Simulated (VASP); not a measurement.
The system is BeZnSe.

```
CELL_PARAMETERS angstrom
3.59212 0.00000 0.00000
-1.79606 3.11087 0.00000
0.00000 0.00000 3.65144
ATOMIC_POSITIONS crystal
Be 0.33333 0.66667 0.00000
Zn 0.00000 0.00000 0.00000
Se 0.66667 0.33333 0.50000
```

The cell was generated, and may not be a known phase.

| Item | Value |
| --- | --- |
| Program | VASP 6.6.1 |
| Task | relaxation of cell and atoms |
| Functional | PBE |
| Potentials or basis | VASP PAW PBE potentials, release 64 (Be, Zn, Se) |
| Cutoff | 600 eV |
| k mesh | 6 × 6 × 5 |
| Occupations | gaussian, width 0.2 eV |
| Spin | no spin polarisation |

At the start: pressure 19.4 GPa; volume 13.60 Å³/atom.

Question: Where does the relaxation end?

Answer: Over 6 steps the energy falls by 177.4 meV/atom and the volume is 16.51 Å³/atom (+21.4 %); space group P-6m2 (No. 187, to 0.1 Å) before and after.

Step by step:
| step | energy change (eV) | largest force (eV/Å) | pressure (GPa) | volume (Å³) |
| --- | --- | --- | --- | --- |
| 1 | 0.0000 | 0.0000 | 19.37 | 40.80 |
| 2 | -0.5201 | 0.0000 | -1.93 | 51.24 |
| 3 | -0.5274 | 0.0000 | -0.21 | 49.79 |
| 4 | -0.5275 | 0.0000 | -0.45 | 49.98 |
| 5 | -0.5310 | 0.0000 | -0.22 | 49.75 |
| 6 | -0.5321 | 0.0000 | 0.01 | 49.53 |

Final structure:
```
Be Zn Se
1.0
     3.92858    0.00000    0.00000
    -1.96429    3.40225    0.00000
     0.00000    0.00000    3.70587
Be Zn Se
1 1 1
Direct
  0.33333 0.66667 0.00000
  0.00000 0.00000 0.00000
  0.66667 0.33333 0.50000
```

Caveat: the volume moved by over 15 % at a fixed basis, so the end points are rough.

Time and hardware: the PBE cell relaxation behind this (3 atoms in its input) took 65 s of wall time on one MPI rank of Intel Xeon 8481C. Launch command: `mpirun -np 1 vasp_std > vasp.out`. The host was shared with other jobs, which can slow a run.
